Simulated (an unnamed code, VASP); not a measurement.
**One calculation of Mn, two programs**

Contents of INCAR:

```
SYSTEM = Mn
PREC = Accurate
ENCUT = 680
EDIFF = 1E-6
ISMEAR = 0
SIGMA = 0.1
LREAL = .False.
LASPH = .True.
NELM = 200
ALGO = Normal
ISIF = 2
LWAVE = .False.
LCHARG = .False.
ISPIN = 2
MAGMOM = 4 4 4 4
LORBIT = 11
LMAXMIX = 4
GGA = PS
NBANDS = 42
GGA_COMPAT = .False.
```

Contents of KPOINTS:

```
Automatic mesh
0
Gamma
  6 6 4
  0 0 0
```

File POSCAR:

```
Mn
1.0
    2.0070392389     -3.4015593086      0.0000000000
    2.0070392389      3.4015593086      0.0000000000
    0.0000000000      0.0000000000      4.0194178865
Mn
4
Direct
    0.1525000000      0.8475000000      0.0785000000
    0.6525000000      0.3475000000      0.4215000000
    0.8475000000      0.1525000000      0.9215000000
    0.3475000000      0.6525000000      0.5785000000
```

Input for the unnamed code:

```yaml
crystal:
  lattice:
    - [2.0070392389, -3.4015593086, 0.0]
    - [2.0070392389, 3.4015593086, 0.0]
    - [0.0, 0.0, 4.0194178865]
  atoms:
    - { symbol: Mn, position: [0.1525, 0.8475, 0.0785], spin: 4.0 }
    - { symbol: Mn, position: [0.6525, 0.3475, 0.4215], spin: 4.0 }
    - { symbol: Mn, position: [0.8475, 0.1525, 0.9215], spin: 4.0 }
    - { symbol: Mn, position: [0.3475, 0.6525, 0.5785], spin: 4.0 }
basis:
  ecutwfc: 420
kpoints:
  mp_grid: { grid: [6, 6, 4] }
hamiltonian:
  xc: pbesol
scf:
  occupations: { method: gaussian, width: 0.1 }
  lower_state_search: "off"
output:
  forces: true
  stress: true
  eigenvalues: true
  populations: true
magnetization:
  spin_polarized: true
```

Alike in both runs: task single point; functional PBEsol; k mesh 6 × 6 × 4; occupations gaussian, width 0.1 eV; collinear spin.

|  | VASP | unnamed code |
| --- | --- | --- |
| version | VASP 6.6.1 | unnamed code |
| potentials or method | VASP PAW PBE potentials, release 64 (Mn_sv) | scalar-relativistic, plane waves, PAW |
| plane-wave cutoff (eV) | 680 | 420 |
| valence electrons in the cell | 60 | 60 |

|  | VASP | unnamed code | unnamed code less VASP |
| --- | --- | --- | --- |
| gap on the k mesh at the Fermi level (eV) | none | none | - |
| pressure (GPa) | -23.7 | -22.9 | +0.84 |
| traceless stress, the component that is largest in VASP (GPa) | 2.97 | 2.81 | -0.155 |
| rms of the force components (eV/Å) | 0.218 | 0.217 | -0.0015 |
| net moment per atom (μB) | 0.20 | 0.20 | -0.003 |
| size of the moment on the site where the two differ most (μB) | 0.19 | 0.18 | -0.007 |

VASP's potentials were made for PBE, not for PBEsol. Site moments also hang on the region over which each program counts them. Atom by atom the forces differ by 0.015 eV/Å (rms over components). A gap of «none» marks a metal or a gap that the smearing closes. The unnamed code's warnings: seeded moment not kept.

The k mesh is coarse, so the values compare programs but aren't converged.
